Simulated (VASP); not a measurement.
# NaI (Fm-3m) in VASP: single point with r2SCANh

Aim: the single point of NaI with r2SCANh.

Everything below comes from runs of VASP 6.6.1. Logs are shortened: lines on timing, memory, paths and dates and some standing lists are left out, and cuts for length are marked.

### 1 The cell of the first run

It takes space group Fm-3m (No. 225, cubic). Conventional cell: a = 6.459 Å, b = 6.459 Å, c = 6.459 Å, α = 90.00°, β = 90.00°, γ = 90.00°. Within 4.2 Å of Na (site symmetry m-3m) lie 6 I at 3.23 Å. I (site symmetry m-3m) has 6 Na at 3.23 Å within 4.2 Å.

### 2 Single point, r2SCANh

Input file POSCAR:

```
NaI
1.0
    0.0000000000      3.2296266398      3.2296266398
    3.2296266398      0.0000000000      3.2296266398
    3.2296266398      3.2296266398      0.0000000000
Na I
1 1
Direct
    0.0000000000      0.0000000000      0.0000000000
    0.5000000000      0.5000000000      0.5000000000
```

Input file INCAR.step1:

```
SYSTEM = NaI
PREC     = Accurate       ! precision mode
ENCUT    = 520            ! plane-wave cutoff, eV
EDIFF    = 1E-5           ! SCF threshold, eV
ISMEAR   = 0              ! smearing method
SIGMA    = 0.01           ! smearing width, eV
LREAL    = .FALSE.        ! projectors in reciprocal space
LASPH    = .TRUE.         ! aspherical terms in the spheres
NELM     = 60             ! most SCF steps
ALGO     = Normal         ! electronic algorithm
ISIF     = 2              ! what is computed and relaxed
LWAVE    = .TRUE.         ! write WAVECAR
LCHARG   = .FALSE.        ! write CHGCAR
NBANDS   = 14             ! bands
GGA      = PE             ! functional
```

Input file INCAR.step2:

```
SYSTEM = NaI
PREC     = Accurate       ! precision mode
ENCUT    = 520            ! plane-wave cutoff, eV
EDIFF    = 1E-6           ! SCF threshold, eV
ISMEAR   = 0              ! smearing method
SIGMA    = 0.01           ! smearing width, eV
LREAL    = .FALSE.        ! projectors in reciprocal space
LASPH    = .TRUE.         ! aspherical terms in the spheres
NELM     = 60             ! most SCF steps
ALGO     = Normal         ! electronic algorithm
ISIF     = 2              ! what is computed and relaxed
LWAVE    = .FALSE.        ! write WAVECAR
LCHARG   = .FALSE.        ! write CHGCAR
METAGGA  = R2SCAN         ! meta-GGA
LHFCALC  = .TRUE.         ! exact exchange
AEXX     = 0.1            ! exact-exchange fraction
LMIXTAU  = .TRUE.       
PRECFOCK = Normal       
NBANDS   = 14             ! bands
ISTART   = 1
```

Input file KPOINTS:

```
Automatic mesh
0
G
  6 6 6
  0 0 0
```

Potentials or basis: VASP PAW PBE potentials, release 64 (Na_pv, I).

Run with:

```bash
> cat potpaw_PBE.64/Na_pv/POTCAR potpaw_PBE.64/I/POTCAR > POTCAR
> cp INCAR.step1 INCAR
> mpirun -np 1 vasp_std > vasp.out
> cp INCAR.step2 INCAR
> mpirun -np 1 vasp_std > vasp.out
```

OUTCAR:

```text
SYSTEM = NaI
   PREC = Accurate
   ENCUT = 520
   EDIFF = 1E-6
   ISMEAR = 0
   LREAL = .FALSE.
   LASPH = .TRUE.
   NELM = 60
   ISIF = 2
   METAGGA = R2SCAN
   LHFCALC = .TRUE.
   AEXX = 0.1
   PRECFOCK = Normal
   ISTART = 1

 ion  position               nearest neighbor table
   1  0.000  0.000  0.000-
   2  0.500  0.500  0.500-

  LATTYP: Found a face centered cubic cell.
 ALAT       =     6.4592532796

  Lattice vectors:

 A1 = (   0.0000000000,   3.2296266398,   3.2296266398)
 A2 = (   3.2296266398,   0.0000000000,   3.2296266398)
 A3 = (   3.2296266398,   3.2296266398,   0.0000000000)

Analysis of symmetry for initial positions (statically):
=====================================================================
 Subroutine PRICEL returns:
 Original cell was already a primitive cell.

 Routine SETGRP: Setting up the symmetry group for a
 face centered cubic supercell.

 Subroutine GETGRP returns: Found 48 space group operations
 (whereof 48 operations were pure point group operations)
 out of a pool of 48 trial point group operations.

The static configuration has the point symmetry O_h .

Analysis of symmetry for dynamics (positions and initial velocities):
=====================================================================
 Subroutine PRICEL returns:
 Original cell was already a primitive cell.

 Routine SETGRP: Setting up the symmetry group for a
 face centered cubic supercell.

 Subroutine GETGRP returns: Found 48 space group operations
 (whereof 48 operations were pure point group operations)
 out of a pool of 48 trial point group operations.

The dynamic configuration has the point symmetry O_h .

 Subroutine INISYM returns: Found 48 space group operations
 (whereof 48 operations are pure point group operations),
 and found     1 'primitive' translations

----------------------------------------------------------------------------------------

                                     Primitive cell

  volume of cell :      67.3732

  direct lattice vectors                    reciprocal lattice vectors
     0.000000000  3.229626640  3.229626640    -0.154816657  0.154816657  0.154816657
     3.229626640  0.000000000  3.229626640     0.154816657 -0.154816657  0.154816657
     3.229626640  3.229626640  0.000000000     0.154816657  0.154816657 -0.154816657

  length of vectors
     4.567381795  4.567381795  4.567381795     0.268150316  0.268150316  0.268150316

  position of ions in fractional coordinates (direct lattice)
     0.000000000  0.000000000  0.000000000
     0.500000000  0.500000000  0.500000000

  ion indices of the primitive-cell ions
   primitive index   ion index
                 1           1
                 2           2

----------------------------------------------------------------------------------------

 KPOINTS: Automatic mesh

Automatic generation of k-mesh.
 Grid dimensions read from file:
 generate k-points for:    6    6    6

 Generating k-lattice:

  Cartesian coordinates                     Fractional coordinates (reciprocal lattice)
    -0.025802776  0.025802776  0.025802776     0.166666667  0.000000000  0.000000000
     0.025802776 -0.025802776  0.025802776     0.000000000  0.166666667  0.000000000
     0.025802776  0.025802776 -0.025802776     0.000000000  0.000000000  0.166666667

  Length of vectors
     0.044691719  0.044691719  0.044691719

  Shift w.r.t. Gamma in fractional coordinates (k-lattice)
     0.000000000  0.000000000  0.000000000

 Subroutine IBZKPT returns following result:
 ===========================================

 Found     16 irreducible k-points:

 Following reciprocal coordinates:
            Coordinates               Weight
  0.000000  0.000000  0.000000      1.000000
  0.166667  0.000000  0.000000      8.000000
  0.333333  0.000000  0.000000      8.000000
  0.500000  0.000000  0.000000      4.000000
  0.166667  0.166667  0.000000      6.000000
  0.333333  0.166667  0.000000     24.000000
[... 8 lines left out ...]
 -0.333333  0.333333  0.166667     24.000000
 -0.333333  0.500000  0.166667     12.000000
   k-points           NKPTS =     16   k-points in BZ     NKDIM =    216   number of bands    NBANDS=     14
   number of dos      NEDOS =    301   number of ions     NIONS =      2
   total plane-waves  NPLWV =  46656
   dimension x,y,z NGX =    36 NGY =   36 NGZ =   36
   dimension x,y,z NGXF=    72 NGYF=   72 NGZF=   72
   ions per type =               1   1
   NGX,Y,Z   is equivalent  to a cutoff of  13.10, 13.10, 13.10 a.u.
   NGXF,Y,Z  is equivalent  to a cutoff of  26.21, 26.21, 26.21 a.u.
 SYSTEM =  NaI
   PREC   = accura    normal or accurate (medium, high low for compatibility)
   ISTART =      1    job   : 0-new  1-cont  2-samecut
   ICHARG =      0    charge: 1-file 2-atom 10-const
   ISPIN  =      1    spin polarized calculation?
   LNONCOLLINEAR =      F non collinear calculations
   LSORBIT =      F    spin-orbit coupling
   LASPH  =      T    aspherical Exc in radial PAW
   ENCUT  =  520.0 eV  38.22 Ry    6.18 a.u.   8.49  8.49  8.49*2*pi/ulx,y,z
   NELM   =     60;   NELMIN=  2; NELMDL=  0     # of ELM steps
   EDIFF  = 0.1E-05   stopping-criterion for ELM
   LREAL  =      F    real-space projection
   EDIFFG = 0.1E-04   stopping-criterion for IOM
   NSW    =      0    number of steps for IOM
   IBRION =     -1    ionic relax: 0-MD 1-quasi-New 2-CG
   NFREE  =      0    steps in history (QN), initial steepest desc. (CG)
   ISIF   =      2    stress and relaxation
   ISYM   =      3    0-nonsym 1-usesym 2-fastsym
   POTIM  = 0.5000    time-step for ionic-motion
   TEBEG  =    0.0;   TEEND  =   0.0 temperature during run
   PSTRESS=    0.0 pullay stress
   NELECT =      14.0000    total number of electrons
   NUPDOWN=      -1.0000    fix difference up-down
   EMIN   =  10.00;   EMAX   =-10.00  energy-range for DOS
   EFERMI =   0.00;   METHOD = LEGACY
   ISMEAR =     0;   SIGMA  =   0.01  broadening in eV -4-tet -1-fermi 0-gaus
   EFERMI_NEDOS =   21; number of points for ismear=-14 and -15
   IALGO  =     38    algorithm
   IMIX   =      1    mixing-type and parameters
     AMIX     =   0.40;   BMIX     =  1.00
     AMIX_MAG =   1.60;   BMIX_MAG =  1.00
  volume/ion in A,a.u.               =      33.69       227.33
  Fermi-wavevector in a.u.,A,eV,Ry     =   0.969665  1.832402 12.792889  0.940251
  Thomas-Fermi vector in A             =   2.099737
   LORBIT       =      0    0 simple, 1 ext, 2 COOP (PROOUT), +10 PAW based schemes
   METAGGA = R2SCAN    functional components
   LHFCALC =     T    Hartree Fock is set to
   PRECFOCK=normal    Normal, Fast or Accurate (Low or Medium for compatibility)
   ENCUT4O =  -1.0   cutoff for four orbital integrals eV
   NKREDX  =     1    reduce k-point grid by
   NKREDY  =     1    reduce k-point grid by
   NKREDZ  =     1    reduce k-point grid by
   AEXX    =    0.1000 exact exchange contribution
   HFSCREEN=    0.0000 screening length (either q_TF or 0.3 A-1)
   HFSCREENC=   0.0000 screening length for correlation (either q_TF or 0.3 A-1)
   ENCUTFOCK=  -1.0 apply spherical cutoff to Coloumb kernel
   IVDW    =     0    specifies the selected vdW correction
   LEPSILON=     F    determine dielectric tensor
   LRPA    =     F    only Hartree local field effects (RPA)
 non-spin polarized calculation
 Gauss-broadening in eV      SIGMA  =   0.01
  energy-cutoff  :      520.00
  volume of cell :       67.37
 maximum number of plane-waves:      1837
 NGX is ok and might be reduce to    36

 number of electron      13.9999994 magnetization

 Free energy of the ion-electron system (eV)
  ---------------------------------------------------
  ext. energy  EPLUGINS =         0.00000000
  ---------------------------------------------------
  free energy    TOTEN  =       -29.10075439 eV

  energy without entropy =      -29.10075439  energy(sigma->0) =      -29.10075439

 E-fermi :   0.2000     XC(G=0):  -7.4021

 val. band max:        0.1417038718   @ k =   0.0000   0.0000   0.0000
 cond. band min:       5.1376943499   @ k =   0.0000   0.0000   0.0000
 fundamental gap:      4.9959904781
 Fermi energy:         0.1999763150

 k-point     1 :       0.0000    0.0000    0.0000
  band No.  band energies     occupation
      1     -23.9773      2.00000
      2     -23.9771      2.00000
      3     -23.9771      2.00000
      4     -11.5823      2.00000
      5       0.1417      2.00000
      6       0.1417      2.00000
      7       0.1417      2.00000
      8       5.1377      0.00000
      9       9.2495      0.00000
     10       9.2495      0.00000
     11       9.2495      0.00000
     12      11.1705      0.00000
     13      11.1705      0.00000
     14      11.8642      0.00000

 k-point     2 :       0.1667    0.0000    0.0000
  band No.  band energies     occupation
      1     -23.9784      2.00000
      2     -23.9773      2.00000
      3     -23.9771      2.00000
      4     -11.4992      2.00000
      5      -0.5977      2.00000
      6       0.0587      2.00000
      7       0.0587      2.00000
      8       5.9362      0.00000
      9       8.7775      0.00000
     10       9.4748      0.00000
     11       9.4748      0.00000
     12      10.6991      0.00000
     13      10.6991      0.00000
     14      12.5202      0.00000

 k-point     3 :       0.3333    0.0000    0.0000
  band No.  band energies     occupation
      1     -23.9810      2.00000
      2     -23.9774      2.00000
      3     -23.9772      2.00000
      4     -11.3225      2.00000
      5      -1.6947      2.00000
      6      -0.0967      2.00000
      7      -0.0967      2.00000
      8       6.4649      0.00000
      9       9.1018      0.00000
     10       9.1019      0.00000
     11       9.6040      0.00000
     12      11.7791      0.00000
     13      11.7791      0.00000
     14      11.8128      0.00000
[... 188 lines left out ...]
 k-point    15 :      -0.3333    0.3333    0.1667
  band No.  band energies     occupation
      1     -23.9807      2.00000
      2     -23.9793      2.00000
      3     -23.9782      2.00000
      4     -11.1547      2.00000
      5      -1.6704      2.00000
      6      -1.1059      2.00000
      7      -0.5441      2.00000
      8       7.5111      0.00000
      9       8.0048      0.00000
     10       9.2855      0.00000
     11      10.0040      0.00000
     12      12.0133      0.00000
     13      13.5496      0.00000
     14      14.5614      0.00000

 k-point    16 :      -0.3333    0.5000    0.1667
  band No.  band energies     occupation
      1     -23.9805      2.00000
      2     -23.9793      2.00000
      3     -23.9788      2.00000
      4     -11.1317      2.00000
      5      -1.6401      2.00000
      6      -1.0364      2.00000
      7      -0.7863      2.00000
      8       6.8460      0.00000
      9       7.7477      0.00000
     10      10.0213      0.00000
     11      10.1937      0.00000
     12      13.4303      0.00000
     13      14.2129      0.00000
     14      14.2986      0.00000

------------------------ aborting loop because EDIFF is reached ----------------------------------------

  FORCE on cell =-STRESS in cart. coord.  units (eV):
  Direction    XX          YY          ZZ          XY          YZ          ZX
  --------------------------------------------------------------------------------------
  -------------------------------------------------------------------------------------
  Total       -0.0557634     -0.0557634     -0.0557634     -0.0000000      0.0000000     -0.0000000
  in kB       -1.3260900     -1.3260900     -1.3260900     -0.0000000      0.0000000     -0.0000000
  external PRESSURE =      -1.3260900 kB  Pullay stress =       0.0000000 kB

 VOLUME and BASIS-vectors are now :
 -----------------------------------------------------------------------------
  energy-cutoff  :      520.00
  volume of cell :       67.37
      direct lattice vectors                 reciprocal lattice vectors
     0.000000000  3.229626640  3.229626640    -0.154816657  0.154816657  0.154816657
     3.229626640  0.000000000  3.229626640     0.154816657 -0.154816657  0.154816657
     3.229626640  3.229626640  0.000000000     0.154816657  0.154816657 -0.154816657

 POSITION                                       TOTAL-FORCE (eV/Angst)
 -----------------------------------------------------------------------------------
      0.00000      0.00000      0.00000         0.000000      0.000000      0.000000
      3.22963      3.22963      3.22963        -0.000000     -0.000000     -0.000000
 -----------------------------------------------------------------------------------
    total drift:                               -0.000000     -0.000000     -0.000000

  FREE ENERGIE OF THE ION-ELECTRON SYSTEM (eV)
  ---------------------------------------------------
  free  energy   TOTEN  =       -29.1007543925 eV

  energy  without entropy=      -29.1007543925  energy(sigma->0) =      -29.10075439
```

Run time: 1.6 h. Hardware: 1 thread of Intel Xeon 8259CL, shared host; peak memory 0.26 GiB.

Results:

```yaml
Free_energy: -29.1008 eV
Pressure: -0.1 GPa
Band_gap_on_the_k_mesh: 5.00 eV
```

Caveat: the PAW data sets were made with another functional, which shifts forces and pressure a little; spin-orbit coupling is left out, which moves the levels of the heavy elements.
